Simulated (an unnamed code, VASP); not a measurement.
# Ga3Sb in VASP and in the unnamed code

File INCAR:

```
SYSTEM = Ga3Sb
  ALGO = Fast
  EDIFF = 1E-6
  ENCUT = 520
  GGA = PE
  ISIF = 2
  ISMEAR = 0
  IVDW = 12
  LASPH = .True.
  LCHARG = .False.
  LREAL = .False.
  LWAVE = .False.
  NBANDS = 30
  NELM = 100
  PREC = Accurate
  SIGMA = 0.15
```

KPOINTS

```
k-points
0
Gamma
  14 14 14
  0 0 0
```

POSCAR

```
Ga3Sb
1.0
   -2.1798437558      2.1798437558      4.3939110586
    2.1798437558     -2.1798437558      4.3939110586
    2.1798437558      2.1798437558     -4.3939110586
Ga Sb
3 1
Direct
    0.7500000000      0.2500000000      0.5000000000
    0.2500000000      0.7500000000      0.5000000000
    0.5000000000      0.5000000000      0.0000000000
    0.0000000000      0.0000000000      0.0000000000
```

Input for the unnamed code:

```yaml
crystal:
  lattice:
    - [-2.1798437558, 2.1798437558, 4.3939110586]
    - [2.1798437558, -2.1798437558, 4.3939110586]
    - [2.1798437558, 2.1798437558, -4.3939110586]
  atoms:
    - { symbol: Ga, position: [0.75, 0.25, 0.5] }
    - { symbol: Ga, position: [0.25, 0.75, 0.5] }
    - { symbol: Ga, position: [0.5, 0.5, 0.0] }
    - { symbol: Sb, position: [0.0, 0.0, 0.0] }
basis:
  ecutwfc: 420
kpoints:
  mp_grid: { grid: [14, 14, 14] }
hamiltonian:
  xc: pbe
  pseudopotentials: { kind: paw, paw: { folder: soft_1 } }
  dispersion: d3bj
scf:
  occupations: { method: gaussian, width: 0.15 }
output:
  forces: true
  stress: true
  eigenvalues: true
```

Alike in both runs: task single point; functional PBE; dispersion D3(BJ); k mesh 14 × 14 × 14; occupations gaussian, width 0.15 eV; no spin polarisation.

```csv
,VASP,unnamed code
version,VASP 6.6.1,unnamed code
potentials or method,"VASP PAW PBE potentials, release 64 (Ga_d, Sb)","scalar-relativistic, plane waves, PAW"
plane-wave cutoff (eV),520,420
valence electrons in the cell,44,54
```

The unnamed code gave:

```
gap on the k mesh at the Fermi level (eV) : none
pressure (GPa)                            : 0.0
```

**Question.** Which values does VASP return?

**Answer.** gap on the k mesh at the Fermi level (eV): none; pressure (GPa): -0.1.

A gap of «none» marks a metal or a gap that the smearing closes. VASP's potentials hold 44 valence electrons a cell and the unnamed code's 54, so a difference there can come from the potentials and not from the codes.

Neither program's run includes spin-orbit coupling.

Run times:

- unnamed code: 40 s of wall time on 2 threads of an Arm Neoverse N1, started by `dft run input.yaml --threads 2 --pin off --max-ram 4096MiB --backend cpu --events-out ev --progress --plain --runs-dir out`.

Each run was timed once on a host shared with other jobs, which can slow it. A time includes anything else that the run computed. The unnamed code was a development build. These times show the scale of the cost.
